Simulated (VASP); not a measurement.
A run of VASP 6.6.1:

POSCAR

```
CsBr
1.0
    0.0000000000      4.1322806121      4.1322806121
    4.1322806121      0.0000000000      4.1322806121
    4.1322806121      4.1322806121      0.0000000000
Cs Br
1 1
Direct
    0.0000000000      0.0000000000      0.0000000000
    0.2500000000      0.2500000000      0.2500000000
```

INCAR.step1

```
PREC = Accurate
ENCUT = 550
ISMEAR = 0
SIGMA = 0.01
LREAL = False
LASPH = True
NELM = 120
NBANDS = 15
GGA = PE
ALGO = Normal
EDIFF = 1E-5
LWAVE = True
LCHARG = False
GGA_COMPAT = False
```

Contents of INCAR.step2:

```
PREC = Accurate
ENCUT = 550
EDIFF = 1E-6
ISMEAR = 0
SIGMA = 0.01
LREAL = False
LASPH = True
NELM = 120
ALGO = Normal
ISIF = 2
LWAVE = False
LCHARG = True
METAGGA = R2SCAN
LMIXTAU = True
LELF = True
LVHAR = True
NBANDS = 15
ISTART = 1
GGA_COMPAT = False
```

KPOINTS

```
regular mesh
0
Gamma
  4 4 4
```

Potentials or basis: VASP PAW PBE potentials, release 64 (Cs_sv, Br).

Command:

```console
$ cat potpaw_PBE.64/Cs_sv/POTCAR potpaw_PBE.64/Br/POTCAR > POTCAR
$ cp INCAR.step1 INCAR
$ mpirun -np 1 vasp_std > vasp.out
$ cp INCAR.step2 INCAR
$ mpirun -np 1 vasp_std > vasp.out
```

Hardware: 1 thread of Intel(R) Xeon(R) Platinum 8375C CPU @ 2.90GHz (Ice Lake) (shared host).

Question: How long does it take, and how much memory?

Answer: Run time: 120 s on 1 thread of Intel(R) Xeon(R) Platinum 8375C CPU @ 2.90GHz (Ice Lake) (shared host), peak memory 0.34 GiB. Counts: k points 8.
